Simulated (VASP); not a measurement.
# Ge4S (R3m) in VASP: single point with PBE

Aim: the single point of Ge4S with PBE.

All numbers are computed with VASP 6.6.1; they aren't measurements. Logs are shortened: lines on timing, memory, paths and dates and some standing lists are left out, and cuts for length are marked.

## Step 1: The cell of the first run

The structure is trigonal, space group R3m (No. 160). The conventional cell has a = 5.623 Å, b = 5.623 Å, c = 12.750 Å, α = 90.00°, β = 90.00°, γ = 120.00°. Within 3.5 Å of Ge (site symmetry m) lie 6 Ge at 2.67 to 2.81 Å and 2 S at 2.82 Å. Ge (site symmetry 3m) has 6 Ge at 2.67 to 2.68 Å within 3.5 Å. S (site symmetry 3m) has 9 Ge at 2.82 to 3.76 Å within 3.8 Å.

The cell was generated, and may not be a known phase.

## Step 2: Single point, PBE

INCAR reads:

```
SYSTEM = Ge4S
PREC = Accurate
ENCUT = 500
EDIFF = 1E-6
ISMEAR = 0
SIGMA = 0.2
LREAL = .FALSE.
LASPH = .TRUE.
NELM = 120
ALGO = Normal
ISIF = 2
LWAVE = .FALSE.
LCHARG = .TRUE.
GGA = PE
LELF = .TRUE.
LVHAR = .TRUE.
NBANDS = 39
GGA_COMPAT = .FALSE.
```

KPOINTS reads:

```
regular mesh
0
G
  4 4 4
  0 0 0
```

POSCAR reads:

```
Ge4S
1.0
    2.8113371786      1.6231262754      4.2499010267
   -2.8113371786      1.6231262754      4.2499010267
    0.0000000000     -3.2462525552      4.2499010250
Ge S
4 1
Direct
    0.3164037153      0.8165613842      0.3164037153
    0.3164037153      0.3164037153      0.8165613842
    0.8165613842      0.3164037153      0.3164037153
    0.3168672794      0.3168672794      0.3168672794
    0.8352549558      0.8352549558      0.8352549558
```

Potentials or basis: VASP PAW PBE potentials, release 64 (Ge_d, S).

Command:

```sh
$ cat potpaw_PBE.64/Ge_d/POTCAR potpaw_PBE.64/S/POTCAR > POTCAR
$ mpirun -np 1 vasp_std > vasp.out
```

OUTCAR:

```text
SYSTEM = Ge4S
   PREC = Accurate
   ENCUT = 500
   EDIFF = 1E-6
   ISMEAR = 0
   LREAL = .FALSE.
   LASPH = .TRUE.
   NELM = 120
   ISIF = 2
   GGA = PE

 ion  position               nearest neighbor table
   1  0.316  0.817  0.316-   4 2.67   4 2.68   3 2.81   2 2.81   3 2.81   2 2.81   5 2.82   5 2.82

   2  0.316  0.316  0.817-   4 2.67   4 2.68   3 2.81   1 2.81   3 2.81   1 2.81   5 2.82   5 2.82

   3  0.817  0.316  0.316-   4 2.67   4 2.68   1 2.81   2 2.81   1 2.81   2 2.81   5 2.82   5 2.82

   4  0.317  0.317  0.317-   1 2.67   3 2.67   2 2.67   1 2.68   3 2.68   2 2.68
   5  0.835  0.835  0.835-   2 2.82   2 2.82   1 2.82   3 2.82   1 2.82   3 2.82

  LATTYP: Found a trigonal (rhomboedric) cell.
 ALAT       =     5.3478794278
 COS(alpha) =     0.4472959420

  Lattice vectors:

 A1 = (   2.8113371786,   1.6231262754,   4.2499010267)
 A2 = (  -2.8113371786,   1.6231262754,   4.2499010267)
 A3 = (   0.0000000000,  -3.2462525552,   4.2499010250)

Analysis of symmetry for initial positions (statically):
=====================================================================
 Subroutine PRICEL returns:
 Original cell was already a primitive cell.

 Routine SETGRP: Setting up the symmetry group for a
 trigonal (rhombohedral) supercell.

 Subroutine GETGRP returns: Found  6 space group operations
 (whereof  6 operations were pure point group operations)
 out of a pool of 12 trial point group operations.

The static configuration has the point symmetry C_3v.

Analysis of symmetry for dynamics (positions and initial velocities):
=====================================================================
 Subroutine PRICEL returns:
 Original cell was already a primitive cell.

 Routine SETGRP: Setting up the symmetry group for a
 trigonal (rhombohedral) supercell.

 Subroutine GETGRP returns: Found  6 space group operations
 (whereof  6 operations were pure point group operations)
 out of a pool of 12 trial point group operations.

The dynamic configuration has the point symmetry C_3v.

 Subroutine INISYM returns: Found  6 space group operations
 (whereof  6 operations are pure point group operations),
 and found     1 'primitive' translations

----------------------------------------------------------------------------------------

                                     Primitive cell
[... 84 lines left out ...]
   NELM   =    120;   NELMIN=  2; NELMDL= -5     # of ELM steps
   EDIFF  = 0.1E-05   stopping-criterion for ELM
   LREAL  =      F    real-space projection
   EDIFFG = 0.1E-04   stopping-criterion for IOM
   NSW    =      0    number of steps for IOM
   IBRION =     -1    ionic relax: 0-MD 1-quasi-New 2-CG
   NFREE  =      0    steps in history (QN), initial steepest desc. (CG)
   ISIF   =      2    stress and relaxation
   ISYM   =      2    0-nonsym 1-usesym 2-fastsym
   POTIM  = 0.5000    time-step for ionic-motion
   TEBEG  =    0.0;   TEEND  =   0.0 temperature during run
   PSTRESS=    0.0 pullay stress
   NELECT =      62.0000    total number of electrons
   NUPDOWN=      -1.0000    fix difference up-down
   EMIN   =  10.00;   EMAX   =-10.00  energy-range for DOS
   EFERMI =   0.00;   METHOD = LEGACY
   ISMEAR =     0;   SIGMA  =   0.20  broadening in eV -4-tet -1-fermi 0-gaus
   EFERMI_NEDOS =   21; number of points for ismear=-14 and -15
   IALGO  =     38    algorithm
   IMIX   =      4    mixing-type and parameters
     AMIX     =   0.40;   BMIX     =  1.00
     AMIX_MAG =   1.60;   BMIX_MAG =  1.00
  volume/ion in A,a.u.               =      23.27       157.04
  Fermi-wavevector in a.u.,A,eV,Ry     =   1.327212  2.508067 23.966548  1.761492
  Thomas-Fermi vector in A             =   2.456541
   LORBIT       =      0    0 simple, 1 ext, 2 COOP (PROOUT), +10 PAW based schemes
   GGA     = PE    functional components
   LHFCALC =     F    Hartree Fock is set to
   AEXX    =    0.0000 exact exchange contribution
   IVDW    =     0    specifies the selected vdW correction
   LEPSILON=     F    determine dielectric tensor
   LRPA    =     F    only Hartree local field effects (RPA)
 non-spin polarized calculation
 Gauss-broadening in eV      SIGMA  =   0.20
  energy-cutoff  :      500.00
  volume of cell :      116.36
 maximum number of plane-waves:      2972
 NGX is ok and might be reduce to    40

 number of electron      61.9999984 magnetization

 Free energy of the ion-electron system (eV)
  ---------------------------------------------------
  ext. energy  EPLUGINS =         0.00000000
  ---------------------------------------------------
  free energy    TOTEN  =       -20.28638809 eV

  energy without entropy =      -20.23031046  energy(sigma->0) =      -20.25834928

 E-fermi :   3.9832     XC(G=0):  -9.6923

 val. band max:        3.9147931085   @ k =   0.5000   0.2500  -0.0000
 cond. band min:       4.0730035778   @ k =  -0.2500   0.2500   0.0000
 fundamental gap:      0.1582104693
 Fermi energy:         3.9832155853

 k-point     1 :       0.0000    0.0000    0.0000
  band No.  band energies     occupation
      1     -20.6971      2.00000
      2     -20.6826      2.00000
      3     -20.6826      2.00000
      4     -20.6101      2.00000
      5     -20.5929      2.00000
      6     -20.5929      2.00000
[... 535 lines left out ...]
     38      10.4992      0.00000
     39      12.0362      0.00000

------------------------ aborting loop because EDIFF is reached ----------------------------------------

  FORCE on cell =-STRESS in cart. coord.  units (eV):
  Direction    XX          YY          ZZ          XY          YZ          ZX
  --------------------------------------------------------------------------------------
  -------------------------------------------------------------------------------------
  Total        0.3169359      0.3169359     -0.0734556      0.0000000      0.0000000      0.0000000
  in kB        4.3640192      4.3640192     -1.0114401      0.0000000      0.0000000      0.0000000
  external PRESSURE =       2.5721994 kB  Pullay stress =       0.0000000 kB

 VOLUME and BASIS-vectors are now :
 -----------------------------------------------------------------------------
  energy-cutoff  :      500.00
  volume of cell :      116.36
      direct lattice vectors                 reciprocal lattice vectors
     2.811337179  1.623126275  4.249901027     0.177851310  0.102682502  0.078433199
    -2.811337179  1.623126275  4.249901027    -0.177851310  0.102682502  0.078433199
     0.000000000 -3.246252555  4.249901025     0.000000000 -0.205365003  0.078433199

 POSITION                                       TOTAL-FORCE (eV/Angst)
 -----------------------------------------------------------------------------------
     -1.40611      0.81182      6.15967        -0.014594      0.008426      0.008294
      0.00000     -1.62364      6.15967         0.000000     -0.016852      0.008294
      1.40611      0.81182      6.15967         0.014594      0.008426      0.008294
      0.00000     -0.00000      4.03996         0.000000      0.000000     -0.019730
      0.00000     -0.00000     10.64925         0.000000      0.000000     -0.005151
 -----------------------------------------------------------------------------------
    total drift:                               -0.000000     -0.000003     -0.000833

  FREE ENERGIE OF THE ION-ELECTRON SYSTEM (eV)
  ---------------------------------------------------
  free  energy   TOTEN  =       -20.2863880941 eV

  energy  without entropy=      -20.2303104618  energy(sigma->0) =      -20.25834928
```

stdout:

```text
POSCAR found type information on POSCAR GeS
 POSCAR found :  2 types and       5 ions
 scaLAPACK will be used
 LDA part: xc-table for (Slater+PW92), standard interpolation
 POSCAR, INCAR and KPOINTS ok, starting setup
 FFT: planning ... GRIDC
 FFT: planning ... GRID_SOFT
 FFT: planning ... GRID
 WAVECAR not read
 entering main loop
```

It took 53 s on 1 thread of Intel Xeon (Emerald Rapids), shared host; peak memory 0.25 GiB.

Results:

| Item | Value |
| --- | --- |
| Free energy | -20.2864 eV |
| Pressure | 0.3 GPa |
| Largest force | 0.020 eV/Å |
| Band gap on the k mesh | zero (bands 31 and 32 overlap by 2.60 eV) |

Forces in eV/Å, atoms in the order of the input:
```
Ge  -0.015  0.008  0.008
Ge   0.000 -0.017  0.008
Ge   0.015  0.008  0.008
Ge   0.000  0.000 -0.020
S    0.000  0.000 -0.005
```

Levels at points of the mesh, in eV from the Fermi level:
```
           k point  band 28  band 29  band 30  band 31  band 32  band 33  band 34  band 35
(0.00, 0.00, 0.00)    -4.74    -2.47    -1.30    -1.30    -0.82     3.06     3.06     3.66
(0.50, 0.00, 0.00)    -1.91    -1.86    -1.40    -0.90     0.91     1.74     2.11     2.49
(0.50, 0.50, 0.00)    -1.83    -1.69    -0.50     0.74     1.59     1.94     2.00     2.42
(0.50, 0.50, 0.50)    -4.09    -1.19     1.78     1.78     2.07     2.07     2.22     3.27
```

The gap in the log of VASP goes by the Fermi energy; the results here count the filled bands.